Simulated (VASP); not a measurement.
Input of a VASP 6.6.1 run:

The input INCAR:

```
  PREC = Accurate
  ENCUT = 520
  EDIFF = 1E-6
  ISMEAR = -1
  SIGMA = 0.05
  LREAL = F
  LASPH = T
  NELM = 100
  ALGO = Normal
  ISIF = 2
  LWAVE = F
  LCHARG = F
  GGA = PE
  NBANDS = 46
```

File KPOINTS:

```
Automatic mesh
0
Gamma
  6 6 6
```

POSCAR

```
CdGeAs2
1.0
   -3.0243678888      3.0243678888      5.7420460368
    3.0243678888     -3.0243678888      5.7420460368
    3.0243678888      3.0243678888     -5.7420460368
Cd As Ge
2 4 2
Direct
    0.5000000000      0.5000000000      0.0000000000
    0.2500000000      0.7500000000      0.5000000000
    0.0982550427      0.1250000000      0.4732550427
    0.3750000000      0.9017449573      0.0267449573
    0.6517449573      0.6250000000      0.5267449573
    0.8750000000      0.3482550427      0.9732550427
    0.7500000000      0.2500000000      0.5000000000
    0.0000000000      0.0000000000      0.0000000000
```

Potentials or basis: VASP PAW PBE potentials, release 64 (Cd, As, Ge_d).

The run is started by

```console
$ cat potpaw_PBE.64/Cd/POTCAR potpaw_PBE.64/As/POTCAR potpaw_PBE.64/Ge_d/POTCAR > POTCAR
$ mpirun -np 1 vasp_std > vasp.out
```

Task: What does it give for the largest force?

Result: 0.008 eV/Å.

Task: Estimate the pressure.

Result: 0.2 GPa.

Task: Predict the band gap on the k mesh.

Result: 0.18 eV (least direct gap 0.21 eV).

Forces on the atoms (eV/Å):
```
Cd   0.000  0.000  0.000
Cd   0.000  0.000  0.000
As   0.000 -0.008  0.000
As   0.008  0.000  0.000
As   0.000  0.008  0.000
As  -0.008  0.000  0.000
Ge   0.000  0.000  0.000
Ge   0.000  0.000  0.000
```

Caveat: semilocal functionals underestimate gaps, and a narrow one can read as zero. A k mesh can miss the band edges.

The PBE single point behind this (8 atoms in its input) took 7.6 min (wall time) on one MPI rank of Intel Xeon Platinum 8275CL (Skylake/Cascade Lake). The host was shared, so the time is rough.
